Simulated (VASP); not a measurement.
# Sb2O (P6/mmm) in VASP: relaxation of cell and atoms with PBE

Aim: the relaxation of cell and atoms of Sb2O with PBE.

Everything below comes from runs of VASP 6.6.1. Logs are shortened: lines on timing, memory, paths and dates and some standing lists are left out, and cuts for length are marked.

## (1) The cell of the first run

It takes space group P6/mmm (No. 191, hexagonal). Conventional cell: a = 5.437 Å, b = 5.437 Å, c = 3.456 Å, α = 90.00°, β = 90.00°, γ = 120.00°. Sb (site symmetry -6m2) has 5 Sb at 3.14 to 3.46 Å and 6 O at 3.58 Å within 4.1 Å. O (site symmetry 6/mmm) has 2 O at 3.46 Å and 12 Sb at 3.58 Å within 4.5 Å.

The cell was generated, and may not be a known phase.

## (2) Relaxation of cell and atoms, PBE

The input, INCAR:

```
PREC     = Accurate       # precision mode
ENCUT    = 600            # plane-wave cutoff, eV
EDIFF    = 1E-7           # SCF threshold, eV
ISMEAR   = 0              # smearing method
SIGMA    = 0.2            # smearing width, eV
LREAL    = F              # projectors in reciprocal space
LASPH    = T              # aspherical terms in the spheres
NELM     = 120            # most SCF steps
ALGO     = Normal         # electronic algorithm
ISIF     = 3              # what is computed and relaxed
LWAVE    = F              # write WAVECAR
LCHARG   = F              # write CHGCAR
GGA      = PE             # functional
IBRION   = 2              # ionic algorithm
NSW      = 36             # ionic steps
EDIFFG   = -0.08          # ionic threshold
GGA_COMPAT= F            
NELMIN   = 4
```

The input, KPOINTS:

```
regular mesh
0
Gamma
  4 4 6
```

The input, POSCAR:

```
Sb2O
1.0
    5.4366568100      0.0000000000      0.0000000000
   -2.7183284100      4.7082829100      0.0000000000
    0.0000000000      0.0000000000      3.4562383800
Sb O
2 1
Direct
    0.6666666700      0.3333333300      0.5000000000
    0.3333333300      0.6666666700      0.5000000000
    0.0000000000      0.0000000000      0.0000000000
```

Potentials or basis: VASP PAW PBE potentials, release 64 (Sb, O).

Command:

```console
> cat potpaw_PBE.64/Sb/POTCAR potpaw_PBE.64/O/POTCAR > POTCAR
> mpirun -np 1 vasp_std > vasp.out
```

OUTCAR:

```text
PREC = Accurate
   ENCUT = 600
   EDIFF = 1E-7
   ISMEAR = 0
   LREAL = F
   LASPH = T
   NELM = 120
   ISIF = 3
   GGA = PE
   IBRION = 2
   NSW = 36
   EDIFFG = -0.08
   NELMIN = 4

 ion  position               nearest neighbor table
   1  0.667  0.333  0.500-   2 3.14   2 3.14   2 3.14
   2  0.333  0.667  0.500-   1 3.14   1 3.14   1 3.14
   3  0.000  0.000  0.000-

  LATTYP: Found a hexagonal cell.
 ALAT       =     5.4366568100
 C/A-ratio  =     0.6357286290

  Lattice vectors:

 A1 = (   5.4366568100,   0.0000000000,   0.0000000000)
 A2 = (  -2.7183284100,   4.7082829100,   0.0000000000)
 A3 = (   0.0000000000,   0.0000000000,   3.4562383800)

Analysis of symmetry for initial positions (statically):
=====================================================================
 Subroutine PRICEL returns:
 Original cell was already a primitive cell.

 Routine SETGRP: Setting up the symmetry group for a
 hexagonal supercell.

 Subroutine GETGRP returns: Found 24 space group operations
 (whereof 24 operations were pure point group operations)
 out of a pool of 24 trial point group operations.

The static configuration has the point symmetry D_6h.

Analysis of symmetry for dynamics (positions and initial velocities):
=====================================================================
 Subroutine PRICEL returns:
 Original cell was already a primitive cell.

 Routine SETGRP: Setting up the symmetry group for a
 hexagonal supercell.

 Subroutine GETGRP returns: Found 24 space group operations
 (whereof 24 operations were pure point group operations)
 out of a pool of 24 trial point group operations.

The dynamic configuration has the point symmetry D_6h.

 Subroutine INISYM returns: Found 24 space group operations
 (whereof 24 operations are pure point group operations),
 and found     1 'primitive' translations

----------------------------------------------------------------------------------------

                                     Primitive cell

  volume of cell :      88.4704

  direct lattice vectors                    reciprocal lattice vectors
     5.436656810  0.000000000  0.000000000     0.183936569  0.106195828  0.000000000
    -2.718328410  4.708282910  0.000000000     0.000000000  0.212391655  0.000000000
     0.000000000  0.000000000  3.456238380     0.000000000  0.000000000  0.289331895

  length of vectors
     5.436656810  5.436656813  3.456238380     0.212391655  0.212391655  0.289331895

  position of ions in fractional coordinates (direct lattice)
[... 64 lines left out ...]
   ISTART =      0    job   : 0-new  1-cont  2-samecut
   ICHARG =      2    charge: 1-file 2-atom 10-const
   ISPIN  =      1    spin polarized calculation?
   LNONCOLLINEAR =      F non collinear calculations
   LSORBIT =      F    spin-orbit coupling
   LASPH  =      T    aspherical Exc in radial PAW
   ENCUT  =  600.0 eV  44.10 Ry    6.64 a.u.  10.86 10.86  6.90*2*pi/ulx,y,z
   NELM   =    120;   NELMIN=  4; NELMDL= -5     # of ELM steps
   EDIFF  = 0.1E-06   stopping-criterion for ELM
   LREAL  =      F    real-space projection
   EDIFFG = -.8E-01   stopping-criterion for IOM
   NSW    =     36    number of steps for IOM
   IBRION =      2    ionic relax: 0-MD 1-quasi-New 2-CG
   NFREE  =      1    steps in history (QN), initial steepest desc. (CG)
   ISIF   =      3    stress and relaxation
   ISYM   =      2    0-nonsym 1-usesym 2-fastsym
   POTIM  = 0.5000    time-step for ionic-motion
   TEBEG  =    0.0;   TEEND  =   0.0 temperature during run
   PSTRESS=    0.0 pullay stress
   NELECT =      16.0000    total number of electrons
   NUPDOWN=      -1.0000    fix difference up-down
   EMIN   =  10.00;   EMAX   =-10.00  energy-range for DOS
   EFERMI =   0.00;   METHOD = LEGACY
   ISMEAR =     0;   SIGMA  =   0.20  broadening in eV -4-tet -1-fermi 0-gaus
   EFERMI_NEDOS =   21; number of points for ismear=-14 and -15
   IALGO  =     38    algorithm
   IMIX   =      4    mixing-type and parameters
     AMIX     =   0.40;   BMIX     =  1.00
     AMIX_MAG =   1.60;   BMIX_MAG =  1.00
  volume/ion in A,a.u.               =      29.49       199.01
  Fermi-wavevector in a.u.,A,eV,Ry     =   0.925796  1.749501 11.661537  0.857099
  Thomas-Fermi vector in A             =   2.051689
   LORBIT       =      0    0 simple, 1 ext, 2 COOP (PROOUT), +10 PAW based schemes
   GGA     = PE    functional components
   LHFCALC =     F    Hartree Fock is set to
   AEXX    =    0.0000 exact exchange contribution
   IVDW    =     0    specifies the selected vdW correction
   LEPSILON=     F    determine dielectric tensor
   LRPA    =     F    only Hartree local field effects (RPA)
 conjugate gradient relaxation of ions
 non-spin polarized calculation
 Gauss-broadening in eV      SIGMA  =   0.20
  energy-cutoff  :      600.00
  volume of cell :       88.47
 maximum number of plane-waves:      2990
 NGX is ok and might be reduce to    48

--------------------------------------- Ionic step        1  -------------------------------------------

 number of electron      15.9999996 magnetization

 Free energy of the ion-electron system (eV)
  ---------------------------------------------------
  ext. energy  EPLUGINS =         0.00000000
  ---------------------------------------------------
  free energy    TOTEN  =       -10.78431487 eV

  energy without entropy =      -10.69662723  energy(sigma->0) =      -10.74047105

 E-fermi :   3.0431     XC(G=0):  -8.7258

 val. band max:        3.0190806449   @ k =   0.5000   0.0000   0.0000
 cond. band min:       3.0505228124   @ k =   0.2500   0.2500   0.0000
 fundamental gap:      0.0314421675
 Fermi energy:         3.0431089515

 k-point     1 :       0.0000    0.0000    0.0000
  band No.  band energies     occupation
      1     -12.1272      2.00000
      2      -7.3811      2.00000
      3      -3.9481      2.00000
      4       0.6768      2.00000
      5       0.6768      2.00000
      6       1.8201      2.00000
      7       1.8201      2.00000
      8       2.9704      1.39289
      9       5.5741      0.00000
     10       5.5741      0.00000
     11       5.5840      0.00000
     12       8.1205      0.00000
[... 370 lines left out ...]
--------------------------------------- Ionic step        5  -------------------------------------------

 number of electron      16.0000001 magnetization

 Free energy of the ion-electron system (eV)
  ---------------------------------------------------
  ext. energy  EPLUGINS =         0.00000000
  ---------------------------------------------------
  free energy    TOTEN  =       -12.07962022 eV

  energy without entropy =      -12.02499415  energy(sigma->0) =      -12.05230719

 E-fermi :   6.8741     XC(G=0): -10.3298

 val. band max:        6.8739517600   @ k =   0.2500   0.0000   0.0000
 cond. band min:       6.8938603304   @ k =   0.5000   0.0000   0.5000
 fundamental gap:      0.0199085705
 Fermi energy:         6.8741005076

 k-point     1 :       0.0000    0.0000    0.0000
  band No.  band energies     occupation
      1      -9.0727      2.00000
      2      -5.2443      2.00000
      3       0.0698      2.00000
      4       3.2752      2.00000
      5       3.2752      2.00000
      6       4.4699      2.00000
      7       4.4699      2.00000
      8       6.8204      1.29581
      9      10.4279      0.00000
     10      10.4279      0.00000
     11      11.4950      0.00000
     12      14.5365      0.00000
[... 253 lines left out ...]
  FREE ENERGIE OF THE ION-ELECTRON SYSTEM (eV)
  ---------------------------------------------------
  free  energy   TOTEN  =       -12.0796202220 eV

  energy  without entropy=      -12.0249941549  energy(sigma->0) =      -12.05230719

 reached required accuracy - stopping structural energy minimisation
```

OSZICAR:

```text
N       E                     dE             d eps       ncg     rms          rms(c)
DAV:   1     0.818576226256E+02    0.81858E+02   -0.59000E+03   384   0.118E+03
DAV:   2    -0.414269385835E+01   -0.86000E+02   -0.80057E+02   536   0.172E+02
DAV:   3    -0.147841092029E+02   -0.10641E+02   -0.10230E+02   496   0.672E+01
[... 69 lines left out ...]
DAV:   3    -0.120797298234E+02    0.91176E-03   -0.32571E-03   404   0.363E-01    0.585E-02
DAV:   4    -0.120796206290E+02    0.10919E-03   -0.34032E-04   384   0.127E-01    0.179E-02
DAV:   5    -0.120796199710E+02    0.65804E-06   -0.18117E-05   388   0.299E-02    0.596E-03
DAV:   6    -0.120796201728E+02   -0.20176E-06   -0.68956E-07   408   0.693E-03    0.143E-03
DAV:   7    -0.120796202220E+02   -0.49212E-07   -0.76387E-08   192   0.235E-03
   5 F= -.12079620E+02 E0= -.12052307E+02  d E =-.358954E-01
```

Wall time 1.8 min (1 thread of Intel Xeon 8481C, shared host); peak memory 0.26 GiB.

What came out:

```yaml
Free_energy: -12.0796 eV
Relaxed_volume: 20.47 Å³/atom
Relaxed_cell: a = 4.877 Å, b = 4.877 Å, c = 2.982 Å, α = 90.00°, β = 90.00°, γ = 120.00°
Space_group_after_relaxing_to_0.1_Å: P6/mmm (No. 191)
Energy_gained_by_relaxing: 431.8 meV/atom
Ionic_steps: 5
Pressure_after_relaxing: 0.5 GPa
Band_gap_on_the_k_mesh: zero (bands 8 and 9 overlap by 2.24 eV)
```

The path:
| step | energy change (eV) | largest force (eV/Å) | pressure (GPa) | volume (Å³) |
| --- | --- | --- | --- | --- |
| 1 | 0.0000 | 0.0000 | -10.77 | 88.47 |
| 2 | -1.2228 | 0.0000 | -3.41 | 65.43 |
| 3 | -1.2594 | 0.0000 | -0.14 | 62.21 |
| 4 | -1.2948 | 0.0000 | 0.36 | 61.50 |
| 5 | -1.2953 | 0.0000 | 0.46 | 61.40 |

Final structure:
```cif
data_structure
_symmetry_space_group_name_H-M 'P 1'
_symmetry_Int_Tables_number 1
_cell_length_a 4.8765
_cell_length_b 4.8765
_cell_length_c 2.9815
_cell_angle_alpha 90.000
_cell_angle_beta 90.000
_cell_angle_gamma 120.000
_cell_volume 61.40
loop_
_atom_site_label
_atom_site_type_symbol
_atom_site_fract_x
_atom_site_fract_y
_atom_site_fract_z
_atom_site_occupancy
Sb1 Sb 0.66667 0.33333 0.50000 1
Sb2 Sb 0.33333 0.66667 0.50000 1
O1 O 0.00000 0.00000 0.00000 1
```

Caveat: the volume moved by over 15 % at a fixed basis, so the end points are rough; spin-orbit coupling is left out, which moves the levels of the heavy elements.
